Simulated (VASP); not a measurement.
# Li2Rh (P-3m1) in VASP: further runs

Li2Rh is run at these levels: PBE; tasks: relaxation of shape and atoms at fixed volume, single point.

Everything below comes from runs of VASP 6.6.1. Logs are shortened: lines on timing, memory, paths and dates and some standing lists are left out, and cuts for length are marked.

**1. The cell of the first run**

It takes space group P-3m1 (No. 164, trigonal). Conventional cell: a = 2.655 Å, b = 2.655 Å, c = 6.584 Å, α = 90.00°, β = 90.00°, γ = 120.00°. Li (site symmetry 3m) has 3 Rh at 2.54 Å and 9 Li at 2.66 to 2.96 Å within 3.4 Å. Within 3.4 Å of Rh (site symmetry -3m) lie 6 Li at 2.54 Å and 6 Rh at 2.66 Å.

**2. Relaxation of shape and atoms at fixed volume, PBE (13.40 Å³/atom)**

Input file INCAR:

```
ALGO     = Fast           # electronic algorithm
EDIFF    = 1E-6           # SCF threshold, eV
EDIFFG   = -0.01          # ionic threshold
ENCUT    = 600            # plane-wave cutoff, eV
GGA      = PE             # functional
IBRION   = 2              # ionic algorithm
ISIF     = 4              # what is computed and relaxed
ISMEAR   = 0              # smearing method
LASPH    = True           # aspherical terms in the spheres
LCHARG   = False          # write CHGCAR
LREAL    = False          # projectors in reciprocal space
LWAVE    = False          # write WAVECAR
NELM     = 60             # most SCF steps
NSW      = 50             # ionic steps
PREC     = Accurate       # precision mode
SIGMA    = 0.1            # smearing width, eV
```

Input file KPOINTS:

```
k-points
0
Gamma
  18 18 8
```

Input file POSCAR:

```
Li2Rh
1.0
    2.6551591769      0.0000000282      0.0000000000
   -1.3275796129      2.2994352842      0.0000000000
    0.0000000000      0.0000000000      6.5841113289
Li Rh
2 1
Direct
    0.3333333333      0.6666666667      0.3077406027
    0.6666666667      0.3333333333      0.6922593973
    0.0000000000      0.0000000000      0.0000000000
```

Potentials or basis: VASP PAW PBE potentials, release 64 (Li_sv, Rh_pv).

Launch:

```
$ cat potpaw_PBE.64/Li_sv/POTCAR potpaw_PBE.64/Rh_pv/POTCAR > POTCAR
$ mpirun -np 1 vasp_std > vasp.out
```

OUTCAR:

```text
EDIFF = 1E-6
   EDIFFG = -0.01
   ENCUT = 600
   GGA = PE
   IBRION = 2
   ISIF = 4
   ISMEAR = 0
   LASPH = True
   LREAL = False
   NELM = 60
   NSW = 50
   PREC = Accurate

 ion  position               nearest neighbor table
   1  0.333  0.667  0.308-   3 2.54   3 2.54   3 2.54
   2  0.667  0.333  0.692-   3 2.54   3 2.54   3 2.54
   3  0.000  0.000  0.000-   1 2.54   2 2.54   2 2.54   1 2.54   2 2.54   1 2.54

  LATTYP: Found a hexagonal cell.
 ALAT       =     2.6551591769
 C/A-ratio  =     2.4797426031

  Lattice vectors:

 A1 = (   2.6551591769,   0.0000000282,   0.0000000000)
 A2 = (  -1.3275796129,   2.2994352842,   0.0000000000)
 A3 = (   0.0000000000,   0.0000000000,   6.5841113289)

Analysis of symmetry for initial positions (statically):
=====================================================================
 Subroutine PRICEL returns:
 Original cell was already a primitive cell.

 Routine SETGRP: Setting up the symmetry group for a
 hexagonal supercell.

 Subroutine GETGRP returns: Found 12 space group operations
 (whereof 12 operations were pure point group operations)
 out of a pool of 24 trial point group operations.

The static configuration has the point symmetry D_3d.

Analysis of symmetry for dynamics (positions and initial velocities):
=====================================================================
 Subroutine PRICEL returns:
 Original cell was already a primitive cell.

 Routine SETGRP: Setting up the symmetry group for a
 hexagonal supercell.

 Subroutine GETGRP returns: Found 12 space group operations
 (whereof 12 operations were pure point group operations)
 out of a pool of 24 trial point group operations.

The dynamic configuration has the point symmetry D_3d.

 Subroutine INISYM returns: Found 12 space group operations
 (whereof 12 operations are pure point group operations),
 and found     1 'primitive' translations

----------------------------------------------------------------------------------------

                                     Primitive cell

  volume of cell :      40.1984

  direct lattice vectors                    reciprocal lattice vectors
     2.655159177  0.000000028  0.000000000     0.376625252  0.217444696  0.000000000
    -1.327579613  2.299435284  0.000000000    -0.000000005  0.434889384  0.000000000
     0.000000000  0.000000000  6.584111329     0.000000000  0.000000000  0.151880785

  length of vectors
     2.655159177  2.655159177  6.584111329     0.434889384  0.434889384  0.151880785

  position of ions in fractional coordinates (direct lattice)
     0.333333333  0.666666667  0.307740603
     0.666666667  0.333333333  0.692259397
     0.000000000  0.000000000  0.000000000

  ion indices of the primitive-cell ions
   primitive index   ion index
                 1           1
                 2           2
                 3           3

----------------------------------------------------------------------------------------

 KPOINTS: k-points

Automatic generation of k-mesh.
 Grid dimensions read from file:
 generate k-points for:   18   18    8

 Generating k-lattice:

  Cartesian coordinates                     Fractional coordinates (reciprocal lattice)
     0.020923625  0.012080261  0.000000000     0.055555556  0.000000000  0.000000000
    -0.000000000  0.024160521  0.000000000    -0.000000000  0.055555556  0.000000000
     0.000000000  0.000000000  0.018985098     0.000000000  0.000000000  0.125000000

  Length of vectors
     0.024160521  0.024160521  0.018985098

  Shift w.r.t. Gamma in fractional coordinates (k-lattice)
     0.000000000  0.000000000  0.000000000

 Subroutine IBZKPT returns following result:
 ===========================================

 Found    266 irreducible k-points:

 Following reciprocal coordinates:
            Coordinates               Weight
  0.000000  0.000000  0.000000      1.000000
  0.055556  0.000000  0.000000      6.000000
  0.111111  0.000000  0.000000      6.000000
  0.166667  0.000000  0.000000      6.000000
  0.222222  0.000000  0.000000      6.000000
  0.277778 -0.000000  0.000000      6.000000
[... 16 lines left out ...]
  0.333333  0.111111  0.000000     12.000000
  0.388889  0.111111  0.000000     12.000000
 [... further k-points ...]
   k-points           NKPTS =    266   k-points in BZ     NKDIM =    266   number of bands    NBANDS=     14
   number of dos      NEDOS =    301   number of ions     NIONS =      3
   total plane-waves  NPLWV =  31104
   dimension x,y,z NGX =    24 NGY =   24 NGZ =   54
   dimension x,y,z NGXF=    48 NGYF=   48 NGZF=  108
   ions per type =               2   1
   NGX,Y,Z   is equivalent  to a cutoff of  15.03, 15.03, 13.63 a.u.
   NGXF,Y,Z  is equivalent  to a cutoff of  30.05, 30.05, 27.27 a.u.
 SYSTEM =  unknown system
   PREC   = accura    normal or accurate (medium, high low for compatibility)
   ISTART =      0    job   : 0-new  1-cont  2-samecut
   ICHARG =      2    charge: 1-file 2-atom 10-const
   ISPIN  =      1    spin polarized calculation?
   LNONCOLLINEAR =      F non collinear calculations
   LSORBIT =      F    spin-orbit coupling
   LASPH  =      T    aspherical Exc in radial PAW
   ENCUT  =  600.0 eV  44.10 Ry    6.64 a.u.   5.30  5.30 13.15*2*pi/ulx,y,z
   NELM   =     60;   NELMIN=  2; NELMDL= -5     # of ELM steps
   EDIFF  = 0.1E-05   stopping-criterion for ELM
   LREAL  =      F    real-space projection
   EDIFFG = -.1E-01   stopping-criterion for IOM
   NSW    =     50    number of steps for IOM
   IBRION =      2    ionic relax: 0-MD 1-quasi-New 2-CG
   NFREE  =      1    steps in history (QN), initial steepest desc. (CG)
   ISIF   =      4    stress and relaxation
   ISYM   =      2    0-nonsym 1-usesym 2-fastsym
   POTIM  = 0.5000    time-step for ionic-motion
   TEBEG  =    0.0;   TEEND  =   0.0 temperature during run
   PSTRESS=    0.0 pullay stress
   NELECT =      21.0000    total number of electrons
   NUPDOWN=      -1.0000    fix difference up-down
   EMIN   =  10.00;   EMAX   =-10.00  energy-range for DOS
   EFERMI =   0.00;   METHOD = LEGACY
   ISMEAR =     0;   SIGMA  =   0.10  broadening in eV -4-tet -1-fermi 0-gaus
   EFERMI_NEDOS =   21; number of points for ismear=-14 and -15
   IALGO  =     68    algorithm
   IMIX   =      4    mixing-type and parameters
     AMIX     =   0.40;   BMIX     =  1.00
     AMIX_MAG =   1.60;   BMIX_MAG =  1.00
  volume/ion in A,a.u.               =      13.40        90.42
  Fermi-wavevector in a.u.,A,eV,Ry     =   1.318494  2.491593 23.652742  1.738427
  Thomas-Fermi vector in A             =   2.448460
   LORBIT       =      0    0 simple, 1 ext, 2 COOP (PROOUT), +10 PAW based schemes
   GGA     = PE    functional components
   LHFCALC =     F    Hartree Fock is set to
   AEXX    =    0.0000 exact exchange contribution
   IVDW    =     0    specifies the selected vdW correction
   LEPSILON=     F    determine dielectric tensor
   LRPA    =     F    only Hartree local field effects (RPA)
 conjugate gradient relaxation of ions
 non-spin polarized calculation
 RMM-DIIS sequential band-by-band and
 Gauss-broadening in eV      SIGMA  =   0.10
  energy-cutoff  :      600.00
  volume of cell :       40.20
 maximum number of plane-waves:      1358
 NGX is ok and might be reduce to    24

--------------------------------------- Ionic step        1  -------------------------------------------

 number of electron      20.9999998 magnetization

 Free energy of the ion-electron system (eV)
  ---------------------------------------------------
  ext. energy  EPLUGINS =         0.00000000
  ---------------------------------------------------
  free energy    TOTEN  =       -11.38559262 eV

  energy without entropy =      -11.37594904  energy(sigma->0) =      -11.38077083

------------------------ aborting loop because EDIFF is reached ----------------------------------------

  FORCE on cell =-STRESS in cart. coord.  units (eV):
  Direction    XX          YY          ZZ          XY          YZ          ZX
  --------------------------------------------------------------------------------------
  -------------------------------------------------------------------------------------
  Total        1.7490409      1.7490409      1.4782139     -0.0000000      0.0000000     -0.0000000
  in kB       69.7110506     69.7110506     58.9167710     -0.0000000      0.0000000     -0.0000000
  external PRESSURE =      66.1129574 kB  Pullay stress =       0.0000000 kB
[... 170 lines left out ...]
  energy  without entropy=      -11.3787890939  energy(sigma->0) =      -11.38369754

--------------------------------------- Ionic step        6  -------------------------------------------

 number of electron      21.0000006 magnetization

 Free energy of the ion-electron system (eV)
  ---------------------------------------------------
  ext. energy  EPLUGINS =         0.00000000
  ---------------------------------------------------
  free energy    TOTEN  =       -11.38868254 eV

  energy without entropy =      -11.37886906  energy(sigma->0) =      -11.38377580

 E-fermi :   5.0362     XC(G=0): -10.1316

 val. band max:        5.0322333317   @ k =   0.1667   0.0000   0.0000
 cond. band min:       5.0403057514   @ k =  -0.0556   0.3333   0.1250
 fundamental gap:      0.0080724196
 Fermi energy:         5.0362025407

 k-point     1 :       0.0000    0.0000    0.0000
  band No.  band energies     occupation
      1     -40.7528      2.00000
      2     -40.6333      2.00000
      3     -40.6333      2.00000
      4     -40.5732      2.00000
      5     -40.4529      2.00000
      6      -0.7940      2.00000
      7       1.3347      2.00000
      8       2.9780      2.00000
      9       2.9780      2.00000
     10       3.4950      2.00000
     11       4.0692      2.00000
     12       5.2258      0.00733
     13       5.2258      0.00733
     14      12.6017      0.00000
[... 375 lines left out ...]
 k-point    24 :       0.3889    0.1111    0.0000
  band No.  band energies     occupation
      1     -41.2162      2.00000
      2     -40.8235      2.00000
      3     -40.5873      2.00000
      4     -40.5048      2.00000
      5     -40.4784      2.00000
      6       0.6665      2.00000
      7       1.5021      2.00000
      8       3.2782      2.00000
      9       4.0924      2.00000
     10       4.7714      1.99982
     11       6.7025      0.00000
     12       7.6304      0.00000
     13       8.6661      0.00000
     14      10.7436      0.00000

 [... further k-points ...]

------------------------ aborting loop because EDIFF is reached ----------------------------------------

  FORCE on cell =-STRESS in cart. coord.  units (eV):
  Direction    XX          YY          ZZ          XY          YZ          ZX
  --------------------------------------------------------------------------------------
  -------------------------------------------------------------------------------------
  Total        1.4695192      1.4695192      1.4690391     -0.0000000      0.0000000      0.0000000
  in kB       58.5702300     58.5702300     58.5510925     -0.0000000      0.0000000      0.0000000
  external PRESSURE =      58.5638508 kB  Pullay stress =       0.0000000 kB
[... 18 lines left out ...]
  FREE ENERGIE OF THE ION-ELECTRON SYSTEM (eV)
  ---------------------------------------------------
  free  energy   TOTEN  =       -11.3886825416 eV

  energy  without entropy=      -11.3788690563  energy(sigma->0) =      -11.38377580

 reached required accuracy - stopping structural energy minimisation
```

Run time: 25 min. Hardware: 1 thread of Intel Xeon 8259CL, shared host; peak memory 0.33 GiB.

Results:

| Item | Value |
| --- | --- |
| Free energy | -11.3887 eV |
| Energy gained by relaxing | 1.0 meV/atom |
| Ionic steps | 6 |
| Pressure after relaxing | 5.9 GPa |
| Band gap on the k mesh | zero (an odd number of electrons rules out a gap without spin polarisation) |

The path:
| step | energy change (eV) | largest force (eV/Å) | pressure (GPa) | volume (Å³) |
| --- | --- | --- | --- | --- |
| 1 | 0.0000 | 0.1039 | 6.61 | 40.20 |
| 2 | -0.0015 | 0.0819 | 6.39 | 40.20 |
| 3 | -0.0027 | 0.0244 | 5.82 | 40.20 |
| 4 | -0.0027 | 0.0348 | 5.93 | 40.20 |
| 5 | -0.0030 | 0.0164 | 5.89 | 40.20 |
| 6 | -0.0031 | 0.0017 | 5.86 | 40.20 |

Final structure:
```cif
data_structure
_symmetry_space_group_name_H-M 'P 1'
_symmetry_Int_Tables_number 1
_cell_length_a 2.6638
_cell_length_b 2.6638
_cell_length_c 6.5415
_cell_angle_alpha 90.000
_cell_angle_beta 90.000
_cell_angle_gamma 120.000
_cell_volume 40.20
loop_
_atom_site_label
_atom_site_type_symbol
_atom_site_fract_x
_atom_site_fract_y
_atom_site_fract_z
_atom_site_occupancy
Li1 Li 0.33333 0.66667 0.31106 1
Li2 Li 0.66667 0.33333 0.68894 1
Rh1 Rh 0.00000 0.00000 0.00000 1
```

Levels at points of the mesh, in eV from the Fermi level:
```tsv
k point	band 6	band 7	band 8	band 9	band 10	band 11	band 12	band 13	band 14
(0.00, 0.00, 0.00)	-5.83	-3.70	-2.06	-2.06	-1.54	-0.97	0.19	0.19	7.57
(0.50, 0.00, 0.00)	-4.78	-3.71	-1.73	-0.55	1.00	1.49	2.39	2.97	5.51
(0.00, 0.00, 0.50)	-5.79	-3.15	-3.13	-2.06	-2.06	0.19	0.19	0.58	5.89
(0.50, 0.00, 0.50)	-4.78	-3.69	-1.57	-0.55	0.39	1.49	2.55	3.02	6.25
```

Caveat: the cutoff is under 1.25 times the usual one of these potentials, so pressure, stress and relaxed cells hold a basis-set (Pulay) error.

(Continued in part 2 of 2.)
